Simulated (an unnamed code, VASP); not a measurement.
## NbTe: VASP beside the unnamed code

Contents of INCAR:

```
SYSTEM = NbTe
  PREC = Accurate
  ENCUT = 500
  EDIFF = 1E-6
  ISMEAR = 0
  SIGMA = 0.05
  LREAL = .False.
  LASPH = .True.
  NELM = 200
  ALGO = Normal
  ISIF = 2
  LWAVE = .False.
  LCHARG = .False.
  ISPIN = 2
  MAGMOM = 1.49 0
  LORBIT = 11
  LMAXMIX = 4
  GGA = PS
  NBANDS = 20
  GGA_COMPAT = .False.
```

KPOINTS

```
regular mesh
0
Gamma
  8 8 8
  0 0 0
```

POSCAR

```
NbTe
1.0
    0.0000000000      3.1342766319      3.1342766319
    3.1342766319      0.0000000000      3.1342766319
    3.1342766319      3.1342766319      0.0000000000
Nb Te
1 1
Direct
    0.0127621154      0.0127621154     -0.0127621154
    0.2500000000      0.2500000000      0.2500000000
```

Input for the unnamed code:

```yaml
crystal:
  lattice:
    - [0.0, 3.1342766319, 3.1342766319]
    - [3.1342766319, 0.0, 3.1342766319]
    - [3.1342766319, 3.1342766319, 0.0]
  atoms:
    - { symbol: Nb, position: [0.0127621154, 0.0127621154, -0.0127621154], spin: 1.49 }
    - { symbol: Te, position: [0.25, 0.25, 0.25] }
basis:
  ecutwfc: 420
  ecutrho_ratio: 4
kpoints:
  mp_grid: { grid: [8, 8, 8] }
hamiltonian:
  xc: pbesol
scf:
  occupations: { method: gaussian, width: 0.05 }
  lower_state_search: "off"
output:
  forces: true
  stress: true
  eigenvalues: true
  populations: true
magnetization:
  spin_polarized: true
checkpoint:
  read: start.run
  write: ck
  compress: false
  write_wavefunctions: false
  write_every: 100000
```

Alike in both runs: task single point; functional PBEsol; k mesh 8 × 8 × 8; occupations gaussian, width 0.05 eV; collinear spin.

|  | VASP | unnamed code |
| --- | --- | --- |
| version | VASP 6.6.1 | unnamed code |
| potentials or method | VASP PAW PBE potentials, release 64 (Nb_sv, Te), cutoff 500 eV | scalar-relativistic, plane waves, PAW |
| valence electrons in the cell | 19 | 29 |

The unnamed code gave:

```
gap on the k mesh at the Fermi level (eV)                     : none
pressure (GPa)                                                : 0.2
traceless stress, the component that is largest in VASP (GPa) : 2.86
rms of the force components (eV/Å)                            : 0.416
net moment per atom (μB)                                      : 1.02
size of the moment on the site where the two differ most (μB) : 1.34
```

Question: Which values does VASP return?

Answer: gap on the k mesh at the Fermi level (eV): none; pressure (GPa): 0.2; traceless stress, the component that is largest in VASP (GPa): 2.85; rms of the force components (eV/Å): 0.415; net moment per atom (μB): 1.02; size of the moment on the site where the two differ most (μB): 1.47.

VASP's potentials were made for PBE, not for PBEsol. Site moments also hang on the region over which each program counts them. Atom by atom the forces differ by 0.001 eV/Å (rms over components). A gap of «none» marks a metal or a gap that the smearing closes. VASP's potentials hold 19 valence electrons a cell and the unnamed code's 29, so a difference there can come from the potentials and not from the codes.

Neither program's run includes spin-orbit coupling.
